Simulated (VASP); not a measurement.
Wanted: the native input for a VASP 6.6.1 run.

```
Task                   : relaxation of cell and atoms
Functional             : revPBE
Dispersion             : D3(BJ)
Potentials or basis    : VASP PAW PBE potentials, release 64 (In_d, Se)
Cutoff                 : 500 eV
k mesh                 : 8 × 8 × 8
Occupations            : fermi-dirac, width 0.05 eV
Spin                   : no spin polarisation
Dipole correction      : no
Second try             : timeout
Further INCAR settings : ALGO = Normal; EDIFF = 1e-07; IBRION = 2; EDIFFG = -0.01; NSW = 60; ISIF = 3
```

The structure of InSe lies in POSCAR:

```
InSe
1.0
    2.0000000000      1.1547005384      8.4400000000
   -2.0000000000      1.1547005384      8.4400000000
    0.0000000000     -2.3094010768      8.4400000000
In Se
2 2
Direct
    0.8886000000      0.8886000000      0.8886000000
    0.0000000000      0.0000000000      0.0000000000
    0.1719000000      0.1719000000      0.1719000000
    0.3835000000      0.3835000000      0.3835000000
```

One way to write it, as run:

INCAR

```
SYSTEM = InSe
ALGO = Normal ; EDIFF = 1E-7
EDIFFG = -0.01 ; ENCUT = 500
GGA = RE ; GGA_COMPAT = .False.
IBRION = 2 ; ISIF = 3
ISMEAR = -1 ; IVDW = 12
KPAR = 8 ; LASPH = .True.
LCHARG = .False. ; LREAL = .False.
LWAVE = .False. ; NELM = 120
NELMIN = 4 ; NSW = 60
PREC = Accurate ; SIGMA = 0.05
```

KPOINTS

```
k-points
0
Gamma
  8 8 8
  0 0 0
```

Potentials or basis: VASP PAW PBE potentials, release 64 (In_d, Se).

The run is started by

```console
$ cat potpaw_PBE.64/In_d/POTCAR potpaw_PBE.64/Se/POTCAR > POTCAR
$ mpirun -np 8 vasp_std > vasp.out
```

Results of the run:

```yaml
Relaxed_volume: 28.68 Å³/atom
Relaxed_cell: a = 8.509 Å, b = 8.509 Å, c = 8.509 Å, α = 27.35°, β = 27.35°, γ = 27.35°
Space_group_after_relaxing_to_0.1_Å: R3m (No. 160)
Energy_gained_by_relaxing: 7.6 meV/atom
Ionic_steps: 15
Pressure_after_relaxing: 0.0 GPa
Largest_force_after_relaxing: 0.005 eV/Å
Band_gap_on_the_k_mesh: 0.37 eV
Dispersion_energy_per_atom: -0.580 eV
```

Caveat: the PAW data sets were made with another functional, which shifts forces and pressure a little; spin-orbit coupling is left out, which moves the levels of the heavy elements.

Run time: 22 min on 8 MPI ranks on Intel(R) Xeon(R) 6975P-C (Granite Rapids) (shared host), peak memory 0.75 GiB a rank.
